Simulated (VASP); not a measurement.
# La8ZnGa6O24 (a cell with a defect) in VASP: single point with PBEsol

Aim: the single point of La8ZnGa6O24 (a cell with a defect) with PBEsol.

Program: VASP 6.6.1. These are calculated values, not measurements. Logs are shortened: lines on timing, memory, paths and dates and some standing lists are left out, and cuts for length are marked.

## 1. The cell of the first run

The cell holds a defect, 39 atoms: a = 7.729 Å, b = 7.729 Å, c = 7.729 Å, α = 90.00°, β = 90.00°, γ = 90.00°.

## 2. Single point, PBEsol, collinear spin

File INCAR:

```
SYSTEM = La8ZnGa6O24
  ALGO = Normal
  EDIFF = 1E-6
  ENCUT = 520
  GGA = PS
  GGA_COMPAT = .False.
  ISIF = 2
  ISMEAR = -1
  ISPIN = 2
  ISYM = -1
  LASPH = .True.
  LCHARG = .True.
  LELF = .True.
  LMAXMIX = 6
  LORBIT = 11
  LREAL = Auto
  LVHAR = .True.
  LWAVE = .False.
  MAGMOM = 0 0 0 0 0 0 0 0 0.308 0 0 0 0 0 0 0.308 0.308 0 0 0 0 0.308 0.308 0.308 0 0 0.308 0.308 0 0 0.308 0.308 0 0.308 0 0 0.308 0 0.308
  NBANDS = 190
  NELM = 200
  PREC = Accurate
  SIGMA = 0.05
```

File KPOINTS:

```
explicit points
1
Reciprocal
  0.25000000   0.25000000   0.25000000 1
```

File POSCAR:

```
La8ZnGa6O24
1.0
    7.7293080000      0.0000000000      0.0000000000
    0.0000000000      7.7293080000      0.0000000000
    0.0000000000      0.0000000000      7.7293080000
La Zn Ga O
8 1 6 24
Direct
    0.9910110000      0.0036150000      0.9755850000
    0.9971440000      0.0105840000      0.4955950000
    0.9846300000      0.5309880000      0.9757660000
    0.9958360000      0.5167550000      0.4891590000
    0.5047980000      0.9829450000      0.0102860000
    0.5158970000      0.9689230000      0.5237080000
    0.5032520000      0.4889290000      0.0039730000
    0.5096080000      0.4962280000      0.5240690000
    0.2503180000      0.2498470000      0.2497830000
    0.2502200000      0.2498850000      0.7497030000
    0.2503090000      0.7498600000      0.2497390000
    0.2502390000      0.7499080000      0.7497440000
    0.7502840000      0.2498640000      0.2498080000
    0.7502670000      0.2498980000      0.7498040000
    0.7502410000      0.7498230000      0.2497280000
    0.2935050000      0.2156590000      0.9990540000
    0.2070940000      0.2840740000      0.5004550000
    0.2085840000      0.7797490000      0.0019510000
    0.2919460000      0.7200090000      0.4975180000
    0.7151000000      0.2222490000      0.0023630000
    0.7853900000      0.2775020000      0.4972520000
    0.7826470000      0.7772480000      0.0097690000
    0.7179900000      0.7227120000      0.4897840000
    0.9988580000      0.1923910000      0.2224610000
    0.0027190000      0.2820900000      0.7842530000
    0.0024450000      0.7805780000      0.2927920000
    0.0103320000      0.7216160000      0.7171470000
    0.5017160000      0.3072530000      0.2772520000
    0.4977840000      0.2176680000      0.7154600000
    0.4981270000      0.7190550000      0.2066810000
    0.4901720000      0.7782220000      0.7821590000
    0.3014570000      0.9963670000      0.2865680000
    0.2165670000      0.0024920000      0.7202750000
    0.1991310000      0.5033340000      0.2127690000
    0.2839470000      0.4972770000      0.7792320000
    0.7108280000      0.0024540000      0.2785040000
    0.7835010000      0.0102930000      0.7266310000
    0.7897930000      0.4972550000      0.2210920000
    0.7169480000      0.4894900000      0.7729580000
```

Potentials or basis: VASP PAW PBE potentials, release 64 (La, Zn, Ga_d, O).

Command:

```bash
> cat potpaw_PBE.64/La/POTCAR potpaw_PBE.64/Zn/POTCAR potpaw_PBE.64/Ga_d/POTCAR potpaw_PBE.64/O/POTCAR > POTCAR
> mpirun -np 1 vasp_std > vasp.out
```

OUTCAR:

```text
SYSTEM = La8ZnGa6O24
   EDIFF = 1E-6
   ENCUT = 520
   GGA = PS
   ISIF = 2
   ISMEAR = -1
   ISPIN = 2
   ISYM = -1
   LASPH = .True.
   LORBIT = 11
   LREAL = Auto
   NELM = 200
   PREC = Accurate

 ion  position               nearest neighbor table
   1  0.991  0.004  0.976-  22 2.39  24 2.40  18 2.42  37 2.51  25 2.61  33 2.63  20 2.73  14 3.18
                            10 3.27   3 3.65
   2  0.997  0.011  0.496-  26 2.37  33 2.43  37 2.43  24 2.54  21 2.63  17 2.67  36 2.78  27 2.82
                            13 3.27   9 3.30
   3  0.985  0.531  0.976-  25 2.43  38 2.44  22 2.48  34 2.48  27 2.49  18 2.60  39 2.62  35 2.78
                            12 3.18  15 3.26   1 3.65
   4  0.996  0.517  0.489-  27 2.37  17 2.43  21 2.46  26 2.54  38 2.62  34 2.65  23 2.67  19 2.78
                            15 3.21  11 3.25
   5  0.505  0.983  0.010-  31 2.37  16 2.43  20 2.46  30 2.54  36 2.62  32 2.65  22 2.67  18 2.78
                            15 3.20  11 3.25
   6  0.516  0.969  0.524-  29 2.43  36 2.44  23 2.48  32 2.48  31 2.49  19 2.60  37 2.62  33 2.78
                            12 3.18  15 3.26   8 3.65
   7  0.503  0.489  0.004-  30 2.37  35 2.43  39 2.43  28 2.54  20 2.63  16 2.66  38 2.78  31 2.82
                            13 3.27   9 3.29
   8  0.510  0.496  0.524-  23 2.39  28 2.40  19 2.42  39 2.50  29 2.61  35 2.63  21 2.73  14 3.18
                            10 3.27   6 3.65
   9  0.250  0.250  0.250-  17 1.98  16 1.98  28 2.00  24 2.00  32 2.02  34 2.02   7 3.29   2 3.30

  10  0.250  0.250  0.750-  33 1.94  35 1.94  25 1.95  29 1.95  17 1.97  16 1.97   1 3.27   8 3.27

  11  0.250  0.750  0.250-  19 1.96  18 1.96  30 1.96  26 1.96  32 1.97  34 1.97   4 3.25   5 3.25

  12  0.250  0.750  0.750-  27 1.88  31 1.88  33 1.98  35 1.98  18 1.99  19 1.99   3 3.18   6 3.18

  13  0.750  0.250  0.250-  21 1.94  20 1.94  38 1.95  36 1.95  28 1.98  24 1.98   2 3.27   7 3.27

  14  0.750  0.250  0.750-  39 1.88  37 1.88  21 1.98  20 1.98  25 1.99  29 1.99   8 3.18   1 3.18

  15  0.750  0.750  0.250-  22 1.88  23 1.88  38 1.99  36 1.99  30 1.99  26 1.99   5 3.20   4 3.21
                             3 3.26   6 3.26
  16  0.294  0.216  0.999-  10 1.97   9 1.98   5 2.43   7 2.66
  17  0.207  0.284  0.500-  10 1.97   9 1.98   4 2.43   2 2.67
  18  0.209  0.780  0.002-  11 1.96  12 1.99   1 2.42   3 2.60   5 2.78
  19  0.292  0.720  0.498-  11 1.96  12 1.99   8 2.42   6 2.60   4 2.78
  20  0.715  0.222  0.002-  13 1.94  14 1.98   5 2.46   7 2.63   1 2.73
  21  0.785  0.278  0.497-  13 1.94  14 1.98   4 2.46   2 2.63   8 2.73
  22  0.783  0.777  0.010-  15 1.88   1 2.39   3 2.48   5 2.67
  23  0.718  0.723  0.490-  15 1.88   8 2.39   6 2.48   4 2.67
  24  0.999  0.192  0.222-  13 1.98   9 2.00   1 2.40   2 2.54
  25  0.003  0.282  0.784-  10 1.95  14 1.99   3 2.43   1 2.61
  26  0.002  0.781  0.293-  11 1.96  15 1.99   2 2.37   4 2.54
  27  0.010  0.722  0.717-  12 1.88   4 2.37   3 2.49   2 2.82
  28  0.502  0.307  0.277-  13 1.98   9 2.00   8 2.40   7 2.54
  29  0.498  0.218  0.715-  10 1.95  14 1.99   6 2.43   8 2.61
  30  0.498  0.719  0.207-  11 1.96  15 1.99   7 2.37   5 2.54
  31  0.490  0.778  0.782-  12 1.88   5 2.37   6 2.49   7 2.82
  32  0.301  0.996  0.287-  11 1.97   9 2.02   6 2.48   5 2.65
  33  0.217  0.002  0.720-  10 1.94  12 1.98   2 2.43   1 2.63   6 2.78
  34  0.199  0.503  0.213-  11 1.97   9 2.02   3 2.48   4 2.65
  35  0.284  0.497  0.779-  10 1.94  12 1.98   7 2.43   8 2.63   3 2.78
  36  0.711  0.002  0.279-  13 1.95  15 1.99   6 2.44   5 2.62   2 2.78
  37  0.784  0.010  0.727-  14 1.88   2 2.43   1 2.51   6 2.62
  38  0.790  0.497  0.221-  13 1.95  15 1.99   3 2.44   4 2.62   7 2.78
  39  0.717  0.489  0.773-  14 1.88   7 2.43   8 2.50   3 2.62

IMPORTANT INFORMATION: All symmetrisations will be switched off!
NOSYMM: (Re-)initialisation of all symmetry stuff for point group C_1.

----------------------------------------------------------------------------------------

                                     Primitive cell

  volume of cell :     461.7659

  direct lattice vectors                    reciprocal lattice vectors
     7.729308000  0.000000000  0.000000000     0.129377688  0.000000000  0.000000000
     0.000000000  7.729308000  0.000000000     0.000000000  0.129377688  0.000000000
     0.000000000  0.000000000  7.729308000     0.000000000  0.000000000  0.129377688

  length of vectors
     7.729308000  7.729308000  7.729308000     0.129377688  0.129377688  0.129377688

  position of ions in fractional coordinates (direct lattice)
     0.991011000  0.003615000  0.975585000
     0.997144000  0.010584000  0.495595000
     0.984630000  0.530988000  0.975766000
     0.995836000  0.516755000  0.489159000
     0.504798000  0.982945000  0.010286000
     0.515897000  0.968923000  0.523708000
[... 31 lines left out ...]
     0.789793000  0.497255000  0.221092000
     0.716948000  0.489490000  0.772958000

  ion indices of the primitive-cell ions
   primitive index   ion index
                 1           1
                 2           2
                 3           3
                 4           4
                 5           5
                 6           6
[... 31 lines left out ...]
                38          38
                39          39

----------------------------------------------------------------------------------------

 KPOINTS: explicit points

Read explicit list of k-points.

 Found      1 k-points:

 Following reciprocal coordinates:
            Coordinates               Weight
  0.250000  0.250000  0.250000      1.000000
   k-points           NKPTS =      1   k-points in BZ     NKDIM =      1   number of bands    NBANDS=    190
   number of dos      NEDOS =    301   number of ions     NIONS =     39
   total plane-waves  NPLWV = 216000
   dimension x,y,z NGX =    60 NGY =   60 NGZ =   60
   dimension x,y,z NGXF=   120 NGYF=  120 NGZF=  120
   ions per type =               8   1   6  24
   NGX,Y,Z   is equivalent  to a cutoff of  12.91, 12.91, 12.91 a.u.
   NGXF,Y,Z  is equivalent  to a cutoff of  25.81, 25.81, 25.81 a.u.
 SYSTEM =  La8ZnGa6O24
   PREC   = accura    normal or accurate (medium, high low for compatibility)
   ISTART =      0    job   : 0-new  1-cont  2-samecut
   ICHARG =      2    charge: 1-file 2-atom 10-const
   ISPIN  =      2    spin polarized calculation?
   LNONCOLLINEAR =      F non collinear calculations
   LSORBIT =      F    spin-orbit coupling
   LASPH  =      T    aspherical Exc in radial PAW
   ENCUT  =  520.0 eV  38.22 Ry    6.18 a.u.  14.37 14.37 14.37*2*pi/ulx,y,z
   NELM   =    200;   NELMIN=  2; NELMDL= -5     # of ELM steps
   EDIFF  = 0.1E-05   stopping-criterion for ELM
   LREAL  =      T    real-space projection
   EDIFFG = 0.1E-04   stopping-criterion for IOM
   NSW    =      0    number of steps for IOM
   IBRION =     -1    ionic relax: 0-MD 1-quasi-New 2-CG
   NFREE  =      0    steps in history (QN), initial steepest desc. (CG)
   ISIF   =      2    stress and relaxation
   ISYM   =     -1    0-nonsym 1-usesym 2-fastsym
   POTIM  = 0.5000    time-step for ionic-motion
   TEBEG  =    0.0;   TEEND  =   0.0 temperature during run
   PSTRESS=    0.0 pullay stress
   NELECT =     322.0000    total number of electrons
   NUPDOWN=      -1.0000    fix difference up-down
   EMIN   =  10.00;   EMAX   =-10.00  energy-range for DOS
   EFERMI =   0.00;   METHOD = LEGACY
   ISMEAR =    -1;   SIGMA  =   0.05  broadening in eV -4-tet -1-fermi 0-gaus
   EFERMI_NEDOS =   21; number of points for ismear=-14 and -15
   IALGO  =     38    algorithm
   IMIX   =      4    mixing-type and parameters
     AMIX     =   0.40;   BMIX     =  1.00
     AMIX_MAG =   1.60;   BMIX_MAG =  1.00
  volume/ion in A,a.u.               =      11.84        79.90
  Fermi-wavevector in a.u.,A,eV,Ry     =   1.451731  2.743374 28.674593  2.107523
  Thomas-Fermi vector in A             =   2.569194
   LORBIT       =     11    0 simple, 1 ext, 2 COOP (PROOUT), +10 PAW based schemes
   GGA     = PS    functional components
   LHFCALC =     F    Hartree Fock is set to
   AEXX    =    0.0000 exact exchange contribution
   IVDW    =     0    specifies the selected vdW correction
   LEPSILON=     F    determine dielectric tensor
   LRPA    =     F    only Hartree local field effects (RPA)
 spin polarized calculation
  energy-cutoff  :      520.00
  volume of cell :      461.77
 maximum number of plane-waves:     12452
 NGX is ok and might be reduce to    60
   NGX = 29   NGY = 29   NGZ = 29

 number of electron     321.9999957 magnetization       1.4394995

 Free energy of the ion-electron system (eV)
  ---------------------------------------------------
  ext. energy  EPLUGINS =         0.00000000
  ---------------------------------------------------
  free energy    TOTEN  =      -288.37152759 eV

  energy without entropy =     -288.16927183  energy(sigma->0) =     -288.27039971

 E-fermi :   6.2439     XC(G=0): -11.9472

 val. band max:        6.2350412803   @ k =   0.2500   0.2500   0.2500
 cond. band min:       6.3313788236   @ k =   0.2500   0.2500   0.2500
 fundamental gap:      0.0963375433
 Fermi energy:         6.2439265673

 spin component 1

 k-point     1 :       0.2500    0.2500    0.2500
  band No.  band energies     occupation
      1     -23.6028      1.00000
      2     -23.5654      1.00000
      3     -23.5300      1.00000
      4     -23.5143      1.00000
      5     -23.5012      1.00000
      6     -23.4772      1.00000
[... 165 lines left out ...]
    172      11.2703      0.00000
    173      11.2887      0.00000
 Fermi energy:         6.2439265673

 spin component 2

 k-point     1 :       0.2500    0.2500    0.2500
  band No.  band energies     occupation
      1     -23.6022      1.00000
      2     -23.5644      1.00000
      3     -23.5299      1.00000
      4     -23.5149      1.00000
      5     -23.5006      1.00000
      6     -23.4776      1.00000
[... 165 lines left out ...]
    172      11.2717      0.00000
    173      11.2925      0.00000
 [bands above 173 left out]

------------------------ aborting loop because EDIFF is reached ----------------------------------------

  FORCE on cell =-STRESS in cart. coord.  units (eV):
  Direction    XX          YY          ZZ          XY          YZ          ZX
  --------------------------------------------------------------------------------------
  -------------------------------------------------------------------------------------
  Total       10.5266973     10.0334182      9.4540273      0.1649972      3.5930529     -0.1921158
  in kB       36.5242137     34.8126958     32.8023978      0.5724866     12.4667242     -0.6665792
  external PRESSURE =      34.7131025 kB  Pullay stress =       0.0000000 kB

 VOLUME and BASIS-vectors are now :
 -----------------------------------------------------------------------------
  energy-cutoff  :      520.00
  volume of cell :      461.77
      direct lattice vectors                 reciprocal lattice vectors
     7.729308000  0.000000000  0.000000000     0.129377688  0.000000000  0.000000000
     0.000000000  7.729308000  0.000000000     0.000000000  0.129377688  0.000000000
     0.000000000  0.000000000  7.729308000     0.000000000  0.000000000  0.129377688

 POSITION                                       TOTAL-FORCE (eV/Angst)
 -----------------------------------------------------------------------------------
      7.65983      0.02794      7.54060        -0.013206      0.082410      0.030941
      7.70723      0.08181      3.83061        -0.032523      0.087402     -0.027029
      7.61051      4.10417      7.54200        -0.027144     -0.014089     -0.021781
      7.69712      3.99416      3.78086         0.001039     -0.045132      0.028171
      3.90174      7.59748      0.07950        -0.002932      0.043046     -0.030294
      3.98753      7.48910      4.04790         0.022760      0.011260      0.022924
[... 31 lines left out ...]
      6.10455      3.84344      1.70889         0.067395      0.099368     -0.037945
      5.54151      3.78342      5.97443        -0.029434      0.023501      0.038079
 -----------------------------------------------------------------------------------
    total drift:                                0.008312     -0.006856     -0.008393

  FREE ENERGIE OF THE ION-ELECTRON SYSTEM (eV)
  ---------------------------------------------------
  free  energy   TOTEN  =      -288.3715275946 eV

  energy  without entropy=     -288.1692718300  energy(sigma->0) =     -288.27039971

 total charge

# of ion       s       p       d       f       tot
--------------------------------------------------
    1        2.030   5.686   0.619   0.229   8.564
    2        2.028   5.685   0.609   0.225   8.547
    3        2.032   5.687   0.615   0.227   8.561
    4        2.028   5.687   0.606   0.225   8.546
    5        2.028   5.687   0.606   0.225   8.546
    6        2.032   5.687   0.615   0.227   8.561
[... 31 lines left out ...]
   38        1.559   3.462   0.000   0.000   5.021
   39        1.569   3.403   0.000   0.000   4.972
--------------------------------------------------
tot         58.324 133.563  76.575   1.811 270.273

 magnetization (x)

# of ion       s       p       d       f       tot
--------------------------------------------------
    1       -0.000   0.001  -0.005  -0.000  -0.004
    2       -0.000   0.003  -0.003  -0.001  -0.001
    3       -0.001   0.001  -0.004  -0.000  -0.004
    4       -0.000   0.003  -0.003  -0.000  -0.001
    5       -0.000   0.003  -0.003  -0.000  -0.001
    6       -0.001   0.001  -0.004  -0.000  -0.004
[... 31 lines left out ...]
   38        0.001   0.056   0.000   0.000   0.057
   39        0.003   0.177   0.000   0.000   0.180
--------------------------------------------------
tot          0.001   1.264  -0.003  -0.003   1.259
```

It took 16 min on 1 thread of Intel Xeon Platinum 8488C (Sapphire Rapids), shared host; peak memory 0.76 GiB.

What came out:

```yaml
Free_energy: -288.3715 eV
Pressure: 3.5 GPa
Largest_force: 0.299 eV/Å
Net_moment: 1.44 μB per cell
Site_moments: La -0.00; Zn -0.05; Ga -0.00, -0.01, +0.01, +0.00, +0.02 (each value once); O -0.02, +0.01, +0.06, +0.14, +0.02, +0.03, +0.16, -0.07, +0.04, +0.18 (each value once) μB
Valence_electrons_inside_the_program's_atomic_spheres: La 8.56, 8.55 (each value once); Zn 10.86; Ga 11.79, 11.78, 11.86, 11.87, 11.85 (each value once); O 4.98, 4.99, 5.03, 5.02, 4.97 (each value once)
```

Forces in eV/Å, atoms in the order of the input:
```
La  -0.013  0.082  0.031
La  -0.033  0.087 -0.027
La  -0.027 -0.014 -0.022
La   0.001 -0.045  0.028
La  -0.003  0.043 -0.030
La   0.023  0.011  0.023
La   0.034 -0.086  0.026
La   0.014 -0.078 -0.030
Zn  -0.002 -0.001 -0.003
Ga   0.003 -0.001  0.003
Ga   0.001 -0.001 -0.001
Ga   0.004 -0.001 -0.003
Ga   0.002  0.000 -0.002
Ga   0.002  0.001  0.000
Ga   0.003  0.000  0.002
O    0.024  0.003 -0.110
O   -0.028 -0.001  0.114
O   -0.028  0.017  0.028
O    0.031 -0.017 -0.026
O   -0.028 -0.014 -0.058
O    0.029  0.014  0.060
O    0.022  0.011 -0.007
O   -0.024 -0.014  0.003
O   -0.293 -0.044 -0.037
O    0.009  0.020  0.041
O    0.038  0.006  0.020
O   -0.034 -0.027 -0.006
O    0.292  0.045  0.036
O   -0.008 -0.019 -0.043
O   -0.038 -0.008 -0.020
O    0.033  0.023  0.010
O    0.015 -0.035 -0.005
O   -0.040 -0.011 -0.042
O   -0.013  0.034  0.008
O    0.038  0.013  0.041
O   -0.069 -0.097  0.036
O    0.028 -0.024 -0.039
O    0.067  0.099 -0.038
O   -0.029  0.024  0.038
```

Stress tensor (GPa, compression positive):
```
 3.65  0.06 -0.07
 0.06  3.48  1.25
-0.07  1.25  3.28
```

Levels at points of the mesh, in eV from the Fermi level:
Spin up:
```
           k point  band 158  band 159  band 160  band 161  band 162  band 163  band 164  band 165  band 166  band 167
(0.25, 0.25, 0.25)     -0.30     -0.25     -0.23     -0.15     -0.03      0.09      4.75      4.83      4.92      4.96
```
Spin down:
| k point | band 159 | band 160 | band 161 | band 162 | band 163 | band 164 |
| --- | --- | --- | --- | --- | --- | --- |
| (0.25, 0.25, 0.25) | -0.10 | -0.03 | -0.01 | 0.09 | 0.11 | 4.76 |

Caveat: the PAW data sets were made with another functional, which shifts forces and pressure a little; spin-orbit coupling is left out, which moves the levels of the heavy elements.
